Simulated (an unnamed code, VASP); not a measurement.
# WSe2 in VASP and in the unnamed code

```
Se W
1.0
     3.25733    0.00000    0.00000
    -1.62867    2.82093    0.00000
     0.00000    0.00000   24.68000
Se W
2 1
Direct
  0.66667 0.33333 0.30199
  0.66667 0.33333 0.43757
  0.33333 0.66667 0.36986
```

Alike in both runs: task single point; functional PBEsol; dispersion D3(BJ); k mesh 12 × 12 × 1; occupations gaussian, width 0.04 eV; no spin polarisation.

|  | VASP | unnamed code |
| --- | --- | --- |
| version | VASP 6.6.1 | unnamed code |
| potentials or method | VASP PAW PBE potentials, release 64 (Se, W_sv) | scalar-relativistic, plane waves, PAW |
| plane-wave cutoff (eV) | 400 | 420 |
| valence electrons in the cell | 26 | 46 |

```tsv
	VASP	unnamed code	unnamed code less VASP
gap on the k mesh at the Fermi level (eV)	1.68	1.68	-0.002
least direct gap on the mesh (eV)	1.73	1.74	+0.004
rms of the force components (eV/Å)	0.047	0.028	-0.0199
```

VASP's potentials were made for PBE, not for PBEsol, and the unnamed code warns of the same on its side. VASP's potentials hold 26 valence electrons a cell and the unnamed code's 46, so a difference there can come from the potentials and not from the codes.

Neither program's run includes spin-orbit coupling.

How long it took:

- unnamed code: 12 s of wall time on 2 threads of an Intel Xeon Platinum 8259CL (Skylake/Cascade Lake), started by `dft run input.yaml --threads 2 --pin off --max-ram 5120MiB --backend cpu --events-out ev --progress --plain --runs-dir out`.

Each run was timed once on a host shared with other jobs, which can slow it. A time includes anything else that the run computed. The unnamed code was a development build. These times show the scale of the cost.
